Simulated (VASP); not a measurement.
Runs of VASP 6.6.1 on Ca. The structure is that of space group Fm-3m (No. 225), or close to it. The cells are those of the table. 

```csv
cell,gap on the mesh (eV),pressure (GPa)
"a = 3.943 Å, angles 60.0°, 1 atom",none,0.0
"a = 3.904 Å, angles 60.0°, 1 atom",none,0.5
"a = 4.021 Å, angles 60.0°, 1 atom",none,(a)
"a = 3.864 Å, angles 60.0°, 1 atom",none,1.2
```

Alike in all rows: task electric field gradients; level r2SCAN; potentials or basis VASP PAW PBE potentials, release 64 (Ca_sv); no spin polarisation; k mesh 13 × 13 × 13; cutoff (eV) 520; smearing fermi-dirac 0.05 eV.

Q: Fill in the values left out.

A: (a) -1.0.

Caveats: the PAW data sets were made with another functional, which shifts forces and pressure a little.

A gap of «none» marks levels without a gap at the run's occupations.

Timing: 4 timed runs behind this took 89 s to 2.1 min of wall time each, on one MPI rank of Intel Xeon 6975P-C (Granite Rapids). Launch command: `mpirun -np 1 vasp_std > vasp.out`. The hosts were shared, so the times are rough.
